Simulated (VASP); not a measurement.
# SbP in VASP: single point with PBE+D3(BJ)

Aim: the single point of SbP with PBE+D3(BJ).

All numbers are computed with VASP 6.6.1; they aren't measurements. Logs are shortened: lines on timing, memory, paths and dates and some standing lists are left out, and cuts for length are marked.

**1. The cell of the first run**

The cell holds a slab with vacuum, 2 atoms: a = 3.696 Å, b = 3.696 Å, c = 20.385 Å, α = 90.00°, β = 90.00°, γ = 120.00°.

**2. Single point, PBE+D3(BJ)**

INCAR

```
SYSTEM = SbP
ALGO = Normal
DIPOL = 0.5 0.5 0.256
EDIFF = 1E-6
ENCUT = 400
GGA = PE
GGA_COMPAT = .False.
IDIPOL = 3
ISIF = 2
ISMEAR = 0
IVDW = 12
LASPH = .True.
LCHARG = .False.
LDIPOL = .True.
LREAL = .False.
LWAVE = .False.
NBANDS = 12
NELM = 120
NELMDL = -8
PREC = Accurate
SIGMA = 0.05
```

KPOINTS

```
k-points
0
Gamma
  9 9 1
  0 0 0
```

POSCAR

```
SbP
1.0
    3.6961359909      0.0000000000      0.0000000000
   -1.8480679954      3.2009476640      0.0000000000
    0.0000000000      0.0000000000     20.3851452595
P Sb
1 1
Direct
    0.3333333333      0.6666666667      0.2915148533
    0.6666666667      0.3333333333      0.2207489789
```

Potentials or basis: VASP PAW PBE potentials, release 64 (P, Sb).

Run with:

```bash
> cat potpaw_PBE.64/P/POTCAR potpaw_PBE.64/Sb/POTCAR > POTCAR
> mpirun -np 1 vasp_std > vasp.out
```

OUTCAR:

```text
SYSTEM = SbP
   EDIFF = 1E-6
   ENCUT = 400
   GGA = PE
   ISIF = 2
   ISMEAR = 0
   IVDW = 12
   LASPH = .True.
   LREAL = .False.
   NELM = 120
   NELMDL = -8
   PREC = Accurate
 IVDW          = 12

 ion  position               nearest neighbor table
   1  0.333  0.667  0.292-   2 2.58   2 2.58   2 2.58
   2  0.667  0.333  0.221-   1 2.58   1 2.58   1 2.58

  LATTYP: Found a hexagonal cell.
 ALAT       =     3.6961359909
 C/A-ratio  =     5.5152584509

  Lattice vectors:

 A1 = (   3.6961359909,   0.0000000000,   0.0000000000)
 A2 = (  -1.8480679954,   3.2009476640,   0.0000000000)
 A3 = (   0.0000000000,   0.0000000000,  20.3851452595)

Analysis of symmetry for initial positions (statically):
=====================================================================
 Subroutine PRICEL returns:
 Original cell was already a primitive cell.

 Routine SETGRP: Setting up the symmetry group for a
 hexagonal supercell.

 Subroutine GETGRP returns: Found  6 space group operations
 (whereof  6 operations were pure point group operations)
 out of a pool of 24 trial point group operations.

The static configuration has the point symmetry C_3v.

Analysis of symmetry for dynamics (positions and initial velocities):
=====================================================================
 Subroutine PRICEL returns:
 Original cell was already a primitive cell.

 Routine SETGRP: Setting up the symmetry group for a
 hexagonal supercell.

 Subroutine GETGRP returns: Found  6 space group operations
 (whereof  6 operations were pure point group operations)
 out of a pool of 24 trial point group operations.

The dynamic configuration has the point symmetry C_3v.

 Subroutine INISYM returns: Found  6 space group operations
 (whereof  6 operations are pure point group operations),
 and found     1 'primitive' translations

----------------------------------------------------------------------------------------

                                     Primitive cell

  volume of cell :     241.1795

  direct lattice vectors                    reciprocal lattice vectors
     3.696135991  0.000000000  0.000000000     0.270552816  0.156203741  0.000000000
    -1.848067995  3.200947664  0.000000000     0.000000000  0.312407482  0.000000000
     0.000000000  0.000000000 20.385145259     0.000000000  0.000000000  0.049055329

  length of vectors
     3.696135991  3.696135991 20.385145259     0.312407482  0.312407482  0.049055329

  position of ions in fractional coordinates (direct lattice)
     0.333333333  0.666666667  0.291514853
     0.666666667  0.333333333  0.220748979

  ion indices of the primitive-cell ions
   primitive index   ion index
                 1           1
                 2           2

----------------------------------------------------------------------------------------

 KPOINTS: k-points

Automatic generation of k-mesh.
 Grid dimensions read from file:
 generate k-points for:    9    9    1

 Generating k-lattice:

  Cartesian coordinates                     Fractional coordinates (reciprocal lattice)
     0.030061424  0.017355971  0.000000000     0.111111111 -0.000000000  0.000000000
     0.000000000  0.034711942  0.000000000     0.000000000  0.111111111  0.000000000
     0.000000000  0.000000000  0.049055329     0.000000000  0.000000000  1.000000000

  Length of vectors
     0.034711942  0.034711942  0.049055329

  Shift w.r.t. Gamma in fractional coordinates (k-lattice)
     0.000000000  0.000000000  0.000000000

 Subroutine IBZKPT returns following result:
 ===========================================

 Found     12 irreducible k-points:

 Following reciprocal coordinates:
            Coordinates               Weight
  0.000000  0.000000  0.000000      1.000000
  0.111111  0.000000  0.000000      6.000000
  0.222222  0.000000  0.000000      6.000000
  0.333333  0.000000  0.000000      6.000000
  0.444444  0.000000  0.000000      6.000000
  0.111111  0.111111  0.000000      6.000000
  0.222222  0.111111  0.000000     12.000000
  0.333333  0.111111  0.000000     12.000000
  0.444444  0.111111  0.000000      6.000000
  0.222222  0.222222  0.000000      6.000000
  0.333333  0.222222  0.000000     12.000000
  0.333333  0.333333  0.000000      2.000000
   k-points           NKPTS =     12   k-points in BZ     NKDIM =     12   number of bands    NBANDS=     12
   number of dos      NEDOS =    301   number of ions     NIONS =      2
   total plane-waves  NPLWV =  80640
   dimension x,y,z NGX =    24 NGY =   24 NGZ =  140
   dimension x,y,z NGXF=    48 NGYF=   48 NGZF=  280
   ions per type =               1   1
   NGX,Y,Z   is equivalent  to a cutoff of  10.79, 10.79, 11.42 a.u.
   NGXF,Y,Z  is equivalent  to a cutoff of  21.59, 21.59, 22.83 a.u.
 SYSTEM =  SbP
   PREC   = accura    normal or accurate (medium, high low for compatibility)
   ISTART =      0    job   : 0-new  1-cont  2-samecut
   ICHARG =      2    charge: 1-file 2-atom 10-const
   ISPIN  =      1    spin polarized calculation?
   LNONCOLLINEAR =      F non collinear calculations
   LSORBIT =      F    spin-orbit coupling
   LASPH  =      T    aspherical Exc in radial PAW
   ENCUT  =  400.0 eV  29.40 Ry    5.42 a.u.   6.03  6.03 33.24*2*pi/ulx,y,z
   NELM   =    120;   NELMIN=  2; NELMDL= -8     # of ELM steps
   EDIFF  = 0.1E-05   stopping-criterion for ELM
   LREAL  =      F    real-space projection
   EDIFFG = 0.1E-04   stopping-criterion for IOM
   NSW    =      0    number of steps for IOM
   IBRION =     -1    ionic relax: 0-MD 1-quasi-New 2-CG
   NFREE  =      0    steps in history (QN), initial steepest desc. (CG)
   ISIF   =      2    stress and relaxation
   ISYM   =      2    0-nonsym 1-usesym 2-fastsym
   POTIM  = 0.5000    time-step for ionic-motion
   TEBEG  =    0.0;   TEEND  =   0.0 temperature during run
   PSTRESS=    0.0 pullay stress
   NELECT =      10.0000    total number of electrons
   NUPDOWN=      -1.0000    fix difference up-down
   EMIN   =  10.00;   EMAX   =-10.00  energy-range for DOS
   EFERMI =   0.00;   METHOD = LEGACY
   ISMEAR =     0;   SIGMA  =   0.05  broadening in eV -4-tet -1-fermi 0-gaus
   EFERMI_NEDOS =   21; number of points for ismear=-14 and -15
   IALGO  =     38    algorithm
   IMIX   =      4    mixing-type and parameters
     AMIX     =   0.40;   BMIX     =  1.00
     AMIX_MAG =   1.60;   BMIX_MAG =  1.00
  volume/ion in A,a.u.               =     120.59       813.78
  Fermi-wavevector in a.u.,A,eV,Ry     =   0.566624  1.070763  4.368319  0.321062
  Thomas-Fermi vector in A             =   1.605097
   LORBIT       =      0    0 simple, 1 ext, 2 COOP (PROOUT), +10 PAW based schemes
   GGA     = PE    functional components
   LHFCALC =     F    Hartree Fock is set to
   AEXX    =    0.0000 exact exchange contribution
   IVDW    =    12    specifies the selected vdW correction
   LEPSILON=     F    determine dielectric tensor
   LRPA    =     F    only Hartree local field effects (RPA)
 non-spin polarized calculation
 Gauss-broadening in eV      SIGMA  =   0.05
  energy-cutoff  :      400.00
  volume of cell :      241.18
 maximum number of plane-waves:      4440
   NGX = 13   NGY = 13   NGZ = 67

 number of electron      10.0000000 magnetization

 dipolmoment           0.000000      0.000000      0.050028 electrons x Angstroem

 Free energy of the ion-electron system (eV)
  ---------------------------------------------------
  ext. energy  EPLUGINS =         0.00000000
  ---------------------------------------------------
  free energy    TOTEN  =        -9.22831856 eV

  energy without entropy =       -9.22831856  energy(sigma->0) =       -9.22831856

 E-fermi :  -2.9111     XC(G=0):  -2.6292

 val. band max:       -3.1732010320   @ k =   0.0000   0.0000   0.0000
 cond. band min:      -1.5035256828   @ k =   0.3333   0.0000   0.0000
 fundamental gap:      1.6696753491
 Fermi energy:        -2.9111428856

 k-point     1 :       0.0000    0.0000    0.0000
  band No.  band energies     occupation
      1     -15.5916      2.00000
      2      -9.4279      2.00000
      3      -3.6542      2.00000
      4      -3.1732      2.00000
      5      -3.1732      2.00000
      6      -0.7516      0.00000
      7       0.5420      0.00000
      8       0.5420      0.00000
      9       1.4892      0.00000
     10       2.2121      0.00000
     11       2.6746      0.00000
     12       3.3551      0.00000

 k-point     2 :       0.1111    0.0000    0.0000
  band No.  band energies     occupation
      1     -15.4301      2.00000
      2      -9.3750      2.00000
      3      -4.3280      2.00000
      4      -3.5749      2.00000
      5      -3.4757      2.00000
      6      -0.3310      0.00000
      7       0.5654      0.00000
      8       0.8451      0.00000
      9       1.7192      0.00000
     10       2.3907      0.00000
     11       2.8290      0.00000
     12       3.5373      0.00000

 k-point     3 :       0.2222    0.0000    0.0000
  band No.  band energies     occupation
      1     -14.9544      2.00000
      2      -9.3740      2.00000
      3      -5.8919      2.00000
      4      -4.0667      2.00000
      5      -3.4488      2.00000
      6      -1.1075      0.00000
      7       1.1255      0.00000
      8       1.2768      0.00000
      9       2.2076      0.00000
     10       2.8757      0.00000
     11       3.3171      0.00000
     12       3.9859      0.00000
[... 106 lines left out ...]
 k-point    11 :       0.3333    0.2222    0.0000
  band No.  band energies     occupation
      1     -12.9407      2.00000
      2     -11.1311      2.00000
      3      -6.9068      2.00000
      4      -5.5274      2.00000
      5      -4.3182      2.00000
      6      -0.9600      0.00000
      7       0.5773      0.00000
      8       1.4871      0.00000
      9       3.6375      0.00000
     10       4.7040      0.00000
     11       5.0116      0.00000
     12       5.5578      0.00000

 k-point    12 :       0.3333    0.3333    0.0000
  band No.  band energies     occupation
      1     -12.4242      2.00000
      2     -11.5746      2.00000
      3      -7.3210      2.00000
      4      -5.0815      2.00000
      5      -4.6752      2.00000
      6      -1.3359      0.00000
      7       0.8673      0.00000
      8       1.7451      0.00000
      9       4.4576      0.00000
     10       4.8518      0.00000
     11       5.3275      0.00000
     12       5.7000      0.00000

------------------------ aborting loop because EDIFF is reached ----------------------------------------

 vacuum level on the upper side and lower side of the slab       (xc-potential included)         0.177        -0.574

 Edisp (eV)   -0.44490

 E8    (eV) :    -0.2040

  FORCE on cell =-STRESS in cart. coord.  units (eV):
  Direction    XX          YY          ZZ          XY          YZ          ZX
  --------------------------------------------------------------------------------------
  -------------------------------------------------------------------------------------
  Total      -0.00051    -0.00051     0.06706    -0.00000     0.00000     0.00000
  in kB      -0.00336    -0.00336     0.44551    -0.00000     0.00000     0.00000
  external pressure =        0.15 kB  Pullay stress =        0.00 kB

 VOLUME and BASIS-vectors are now :
 -----------------------------------------------------------------------------
  energy-cutoff  :      400.00
  volume of cell :      241.18
      direct lattice vectors                 reciprocal lattice vectors
     3.696135991  0.000000000  0.000000000     0.270552816  0.156203741  0.000000000
    -1.848067995  3.200947664  0.000000000     0.000000000  0.312407482  0.000000000
     0.000000000  0.000000000 20.385145259     0.000000000  0.000000000  0.049055329

 POSITION                                       TOTAL-FORCE (eV/Angst)
 -----------------------------------------------------------------------------------
     -0.00000      2.13397      5.94257        -0.000000     -0.000000      0.049795
      1.84807      1.06698      4.50000         0.000000      0.000000     -0.049795
 -----------------------------------------------------------------------------------
    total drift:                                0.000000     -0.000000     -0.000186

  FREE ENERGIE OF THE ION-ELECTRON SYSTEM (eV)
  ---------------------------------------------------
  free  energy   TOTEN  =        -9.6732207417 eV

  energy  without entropy=       -9.6732207417  energy(sigma->0) =       -9.67322074

 vacuum level on the upper side and lower side of the slab         2.551         1.786
```

It took 64 s on 1 thread of Intel Xeon 8259CL, shared host; peak memory 0.26 GiB.

What came out:

| Quantity | Value |
| --- | --- |
| Free energy | -9.6732 eV |
| Largest force | 0.050 eV/Å |
| Band gap on the k mesh | 1.67 eV, indirect (least direct gap 2.21 eV) |
| Dispersion energy per atom | -0.222 eV |

Forces in eV/Å, atoms in the order of the input:
```
P    0.000  0.000  0.050
Sb   0.000  0.000 -0.050
```

Caveat: spin-orbit coupling is left out, which moves the levels of the heavy elements.
